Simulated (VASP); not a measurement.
# TiCo (Pm-3m) in VASP: single point with PBE

Aim: the single point of TiCo with PBE.

All numbers are computed with VASP 6.6.1; they aren't measurements. Logs are shortened: lines on timing, memory, paths and dates and some standing lists are left out, and cuts for length are marked.

## 1. The cell of the first run

It takes space group Pm-3m (No. 221, cubic). Conventional cell: a = 2.986 Å, b = 2.986 Å, c = 2.986 Å, α = 90.00°, β = 90.00°, γ = 90.00°. Ti (site symmetry m-3m) has 8 Co at 2.59 Å and 6 Ti at 2.99 Å within 3.4 Å. Co (site symmetry m-3m) has 8 Ti at 2.59 Å and 6 Co at 2.99 Å within 3.4 Å.

## 2. Single point, PBE, collinear spin, ferrimagnetic start

Input file INCAR:

```
SYSTEM = TiCo
  ALGO = Normal
  EDIFF = 1E-6
  ENCUT = 600
  GGA = PE
  GGA_COMPAT = .False.
  ISIF = 2
  ISMEAR = -1
  ISPIN = 2
  LASPH = .True.
  LCHARG = .False.
  LMAXMIX = 4
  LORBIT = 11
  LREAL = .False.
  LWAVE = .False.
  MAGMOM = 1 -2
  NBANDS = 22
  NELM = 200
  PREC = Accurate
  SIGMA = 0.03
```

Input file KPOINTS:

```
k-points
0
Gamma
  13 13 13
  0 0 0
```

Input file POSCAR:

```
TiCo
1.0
    2.9861109900      0.0000000000      0.0000000000
    0.0000000000      2.9861109900      0.0000000000
    0.0000000000      0.0000000000      2.9861109900
Ti Co
1 1
Direct
    0.0000000000      0.0000000000      0.0000000000
    0.5000000000      0.5000000000      0.5000000000
```

Potentials or basis: VASP PAW PBE potentials, release 64 (Ti_sv, Co).

Command:

```sh
cat potpaw_PBE.64/Ti_sv/POTCAR potpaw_PBE.64/Co/POTCAR > POTCAR
mpirun -np 1 vasp_std > vasp.out
```

OUTCAR:

```text
SYSTEM = TiCo
   EDIFF = 1E-6
   ENCUT = 600
   GGA = PE
   ISIF = 2
   ISMEAR = -1
   ISPIN = 2
   LASPH = .True.
   LORBIT = 11
   LREAL = .False.
   NELM = 200
   PREC = Accurate

 ion  position               nearest neighbor table
   1  0.000  0.000  0.000-   2 2.59   2 2.59   2 2.59   2 2.59   2 2.59   2 2.59   2 2.59   2 2.59

   2  0.500  0.500  0.500-   1 2.59   1 2.59   1 2.59   1 2.59   1 2.59   1 2.59   1 2.59   1 2.59

  LATTYP: Found a simple cubic cell.
 ALAT       =     2.9861109900

  Lattice vectors:

 A1 = (   2.9861109900,   0.0000000000,   0.0000000000)
 A2 = (   0.0000000000,   2.9861109900,   0.0000000000)
 A3 = (   0.0000000000,   0.0000000000,   2.9861109900)

Analysis of symmetry for initial positions (statically):
=====================================================================
 Subroutine PRICEL returns:
 Original cell was already a primitive cell.

 Routine SETGRP: Setting up the symmetry group for a
 simple cubic supercell.

 Subroutine GETGRP returns: Found 48 space group operations
 (whereof 48 operations were pure point group operations)
 out of a pool of 48 trial point group operations.

The static configuration has the point symmetry O_h .

Analysis of symmetry for dynamics (positions and initial velocities):
=====================================================================
 Subroutine PRICEL returns:
 Original cell was already a primitive cell.

 Routine SETGRP: Setting up the symmetry group for a
 simple cubic supercell.

 Subroutine GETGRP returns: Found 48 space group operations
 (whereof 48 operations were pure point group operations)
 out of a pool of 48 trial point group operations.

The dynamic configuration has the point symmetry O_h .

Analysis of structural, dynamic, and magnetic symmetry:
=====================================================================
 Subroutine PRICEL returns:
 Original cell was already a primitive cell.

 Routine SETGRP: Setting up the symmetry group for a
 simple cubic supercell.

 Subroutine GETGRP returns: Found 48 space group operations
 (whereof 48 operations were pure point group operations)
 out of a pool of 48 trial point group operations.

The overall configuration has the point symmetry O_h .

 Subroutine INISYM returns: Found 48 space group operations
 (whereof 48 operations are pure point group operations),
 and found     1 'primitive' translations

----------------------------------------------------------------------------------------

                                     Primitive cell

  volume of cell :      26.6267

  direct lattice vectors                    reciprocal lattice vectors
     2.986110990  0.000000000  0.000000000     0.334883735  0.000000000  0.000000000
     0.000000000  2.986110990  0.000000000     0.000000000  0.334883735  0.000000000
     0.000000000  0.000000000  2.986110990     0.000000000  0.000000000  0.334883735

  length of vectors
     2.986110990  2.986110990  2.986110990     0.334883735  0.334883735  0.334883735

  position of ions in fractional coordinates (direct lattice)
     0.000000000  0.000000000  0.000000000
     0.500000000  0.500000000  0.500000000

  ion indices of the primitive-cell ions
   primitive index   ion index
                 1           1
                 2           2

----------------------------------------------------------------------------------------

 KPOINTS: k-points

Automatic generation of k-mesh.
 Grid dimensions read from file:
 generate k-points for:   13   13   13

 Generating k-lattice:

  Cartesian coordinates                     Fractional coordinates (reciprocal lattice)
     0.025760287  0.000000000  0.000000000     0.076923077  0.000000000  0.000000000
     0.000000000  0.025760287  0.000000000     0.000000000  0.076923077  0.000000000
     0.000000000  0.000000000  0.025760287     0.000000000  0.000000000  0.076923077

  Length of vectors
     0.025760287  0.025760287  0.025760287

  Shift w.r.t. Gamma in fractional coordinates (k-lattice)
     0.000000000  0.000000000  0.000000000

 Subroutine IBZKPT returns following result:
 ===========================================

 Found     84 irreducible k-points:

 Following reciprocal coordinates:
            Coordinates               Weight
  0.000000  0.000000  0.000000      1.000000
  0.076923  0.000000  0.000000      6.000000
  0.153846  0.000000  0.000000      6.000000
  0.230769  0.000000  0.000000      6.000000
  0.307692  0.000000  0.000000      6.000000
  0.384615  0.000000  0.000000      6.000000
[... 16 lines left out ...]
  0.307692  0.307692  0.000000     12.000000
  0.384615  0.307692  0.000000     24.000000
 [... further k-points ...]
   k-points           NKPTS =     84   k-points in BZ     NKDIM =     84   number of bands    NBANDS=     22
   number of dos      NEDOS =    301   number of ions     NIONS =      2
   total plane-waves  NPLWV =  13824
   dimension x,y,z NGX =    24 NGY =   24 NGZ =   24
   dimension x,y,z NGXF=    48 NGYF=   48 NGZF=   48
   ions per type =               1   1
   NGX,Y,Z   is equivalent  to a cutoff of  13.36, 13.36, 13.36 a.u.
   NGXF,Y,Z  is equivalent  to a cutoff of  26.72, 26.72, 26.72 a.u.
 SYSTEM =  TiCo
   PREC   = accura    normal or accurate (medium, high low for compatibility)
   ISTART =      0    job   : 0-new  1-cont  2-samecut
   ICHARG =      2    charge: 1-file 2-atom 10-const
   ISPIN  =      2    spin polarized calculation?
   LNONCOLLINEAR =      F non collinear calculations
   LSORBIT =      F    spin-orbit coupling
   LASPH  =      T    aspherical Exc in radial PAW
   ENCUT  =  600.0 eV  44.10 Ry    6.64 a.u.   5.96  5.96  5.96*2*pi/ulx,y,z
   NELM   =    200;   NELMIN=  2; NELMDL= -5     # of ELM steps
   EDIFF  = 0.1E-05   stopping-criterion for ELM
   LREAL  =      F    real-space projection
   EDIFFG = 0.1E-04   stopping-criterion for IOM
   NSW    =      0    number of steps for IOM
   IBRION =     -1    ionic relax: 0-MD 1-quasi-New 2-CG
   NFREE  =      0    steps in history (QN), initial steepest desc. (CG)
   ISIF   =      2    stress and relaxation
   ISYM   =      2    0-nonsym 1-usesym 2-fastsym
   POTIM  = 0.5000    time-step for ionic-motion
   TEBEG  =    0.0;   TEEND  =   0.0 temperature during run
   PSTRESS=    0.0 pullay stress
   NELECT =      21.0000    total number of electrons
   NUPDOWN=      -1.0000    fix difference up-down
   EMIN   =  10.00;   EMAX   =-10.00  energy-range for DOS
   EFERMI =   0.00;   METHOD = LEGACY
   ISMEAR =    -1;   SIGMA  =   0.03  broadening in eV -4-tet -1-fermi 0-gaus
   EFERMI_NEDOS =   21; number of points for ismear=-14 and -15
   IALGO  =     38    algorithm
   IMIX   =      4    mixing-type and parameters
     AMIX     =   0.40;   BMIX     =  1.00
     AMIX_MAG =   1.60;   BMIX_MAG =  1.00
  volume/ion in A,a.u.               =      13.31        89.84
  Fermi-wavevector in a.u.,A,eV,Ry     =   1.512546  2.858298 31.127355  2.287796
  Thomas-Fermi vector in A             =   2.622456
   LORBIT       =     11    0 simple, 1 ext, 2 COOP (PROOUT), +10 PAW based schemes
   GGA     = PE    functional components
   LHFCALC =     F    Hartree Fock is set to
   AEXX    =    0.0000 exact exchange contribution
   IVDW    =     0    specifies the selected vdW correction
   LEPSILON=     F    determine dielectric tensor
   LRPA    =     F    only Hartree local field effects (RPA)
 spin polarized calculation
  energy-cutoff  :      600.00
  volume of cell :       26.63
 maximum number of plane-waves:       912
 NGX is ok and might be reduce to    24

 number of electron      20.9999983 magnetization      -0.8790118

 Free energy of the ion-electron system (eV)
  ---------------------------------------------------
  ext. energy  EPLUGINS =         0.00000000
  ---------------------------------------------------
  free energy    TOTEN  =       -15.67962550 eV

  energy without entropy =      -15.67546078  energy(sigma->0) =      -15.67754314

 E-fermi :   9.9210     XC(G=0): -12.5754

 val. band max:        9.9132043446   @ k =   0.4615   0.4615   0.0769
 cond. band min:       9.9364497529   @ k =   0.4615   0.1538   0.0769
 fundamental gap:      0.0232454083
 Fermi energy:         9.9209619261

 spin component 1

 k-point     1 :       0.0000    0.0000    0.0000
  band No.  band energies     occupation
      1     -47.2395      1.00000
      2     -23.3329      1.00000
      3     -23.3329      1.00000
      4     -23.3329      1.00000
      5       2.2360      1.00000
      6       6.4259      1.00000
[... 14 lines left out ...]
     21      29.4127      0.00000
     22      30.7563      0.00000

 k-point     2 :       0.0769    0.0000    0.0000
  band No.  band energies     occupation
      1     -47.2376      1.00000
      2     -23.3505      1.00000
      3     -23.3316      1.00000
      4     -23.3316      1.00000
      5       2.3536      1.00000
      6       6.4793      1.00000
[... 14 lines left out ...]
     21      29.7722      0.00000
     22      30.4300      0.00000

 k-point     3 :       0.1538    0.0000    0.0000
  band No.  band energies     occupation
      1     -47.2326      1.00000
      2     -23.3989      1.00000
      3     -23.3281      1.00000
      4     -23.3281      1.00000
      5       2.6993      1.00000
      6       6.6204      1.00000
[... 14 lines left out ...]
     21      29.7630      0.00000
     22      30.8282      0.00000
[... 476 lines left out ...]
 k-point    23 :       0.3077    0.3077    0.0000
  band No.  band energies     occupation
      1     -47.1978      1.00000
      2     -23.5169      1.00000
      3     -23.5056      1.00000
      4     -23.3002      1.00000
      5       5.1465      1.00000
      6       6.7961      1.00000
[... 14 lines left out ...]
     21      27.4176      0.00000
     22      30.7376      0.00000

 k-point    24 :       0.3846    0.3077    0.0000
  band No.  band energies     occupation
      1     -47.1919      1.00000
      2     -23.5668      1.00000
      3     -23.5032      1.00000
      4     -23.2951      1.00000
      5       5.5582      1.00000
      6       6.5930      1.00000
[... 14 lines left out ...]
     21      26.8928      0.00000
     22      29.6351      0.00000

 [... further k-points ...]

 spin component 2

 k-point     1 :       0.0000    0.0000    0.0000
  band No.  band energies     occupation
      1     -47.2271      1.00000
      2     -23.3195      1.00000
      3     -23.3195      1.00000
      4     -23.3195      1.00000
      5       2.2422      1.00000
      6       5.7400      1.00000
[... 14 lines left out ...]
     21      29.2409      0.00000
     22      30.8715      0.00000

 k-point     2 :       0.0769    0.0000    0.0000
  band No.  band energies     occupation
      1     -47.2253      1.00000
      2     -23.3369      1.00000
      3     -23.3182      1.00000
      4     -23.3182      1.00000
      5       2.3595      1.00000
      6       5.7858      1.00000
[... 14 lines left out ...]
     21      29.6037      0.00000
     22      30.5459      0.00000

 k-point     3 :       0.1538    0.0000    0.0000
  band No.  band energies     occupation
      1     -47.2203      1.00000
      2     -23.3849      1.00000
      3     -23.3147      1.00000
      4     -23.3147      1.00000
      5       2.7044      1.00000
      6       5.9188      1.00000
[... 14 lines left out ...]
     21      29.8819      0.00000
     22      30.9130      0.00000
[... 476 lines left out ...]
 k-point    23 :       0.3077    0.3077    0.0000
  band No.  band energies     occupation
      1     -47.1857      1.00000
      2     -23.5016      1.00000
      3     -23.4904      1.00000
      4     -23.2870      1.00000
      5       5.0473      1.00000
      6       6.2756      1.00000
[... 14 lines left out ...]
     21      27.5095      0.00000
     22      30.6229      0.00000

 k-point    24 :       0.3846    0.3077    0.0000
  band No.  band energies     occupation
      1     -47.1799      1.00000
      2     -23.5510      1.00000
      3     -23.4880      1.00000
      4     -23.2818      1.00000
      5       5.3537      1.00000
      6       6.2044      1.00000
[... 14 lines left out ...]
     21      26.9858      0.00000
     22      29.5717      0.00000

 [... further k-points ...]

------------------------ aborting loop because EDIFF is reached ----------------------------------------

  FORCE on cell =-STRESS in cart. coord.  units (eV):
  Direction    XX          YY          ZZ          XY          YZ          ZX
  --------------------------------------------------------------------------------------
  -------------------------------------------------------------------------------------
  Total       -0.0931626     -0.0931626     -0.0931626      0.0000000     -0.0000000      0.0000000
  in kB       -5.6057600     -5.6057600     -5.6057600      0.0000000     -0.0000000      0.0000000
  external PRESSURE =      -5.6057600 kB  Pullay stress =       0.0000000 kB

 VOLUME and BASIS-vectors are now :
 -----------------------------------------------------------------------------
  energy-cutoff  :      600.00
  volume of cell :       26.63
      direct lattice vectors                 reciprocal lattice vectors
     2.986110990  0.000000000  0.000000000     0.334883735  0.000000000  0.000000000
     0.000000000  2.986110990  0.000000000     0.000000000  0.334883735  0.000000000
     0.000000000  0.000000000  2.986110990     0.000000000  0.000000000  0.334883735

 POSITION                                       TOTAL-FORCE (eV/Angst)
 -----------------------------------------------------------------------------------
      0.00000      0.00000      0.00000         0.000000      0.000000      0.000000
      1.49306      1.49306      1.49306         0.000000      0.000000      0.000000
 -----------------------------------------------------------------------------------
    total drift:                                0.000000      0.000000     -0.000000

  FREE ENERGIE OF THE ION-ELECTRON SYSTEM (eV)
  ---------------------------------------------------
  free  energy   TOTEN  =       -15.6796254999 eV

  energy  without entropy=      -15.6754607790  energy(sigma->0) =      -15.67754314

 total charge

# of ion       s       p       d       tot
------------------------------------------
    1        2.247   6.181   1.857  10.285
    2        0.526   0.461   7.299   8.287
--------------------------------------------------
tot          2.774   6.642   9.156  18.572

 magnetization (x)

# of ion       s       p       d       tot
------------------------------------------
    1        0.002   0.013   0.017   0.032
    2       -0.029   0.005  -0.936  -0.960
--------------------------------------------------
tot         -0.027   0.018  -0.919  -0.928
```

Wall time 70 s (1 thread of Intel Xeon 8481C, shared host); peak memory 0.22 GiB.

Results:

```
Free energy                                           : -15.6796 eV
Pressure                                              : -0.6 GPa
Net moment                                            : -0.88 μB per cell
Site moments                                          : Ti +0.03; Co -0.96 μB
Valence electrons inside the program's atomic spheres : Ti 10.29; Co 8.29
```
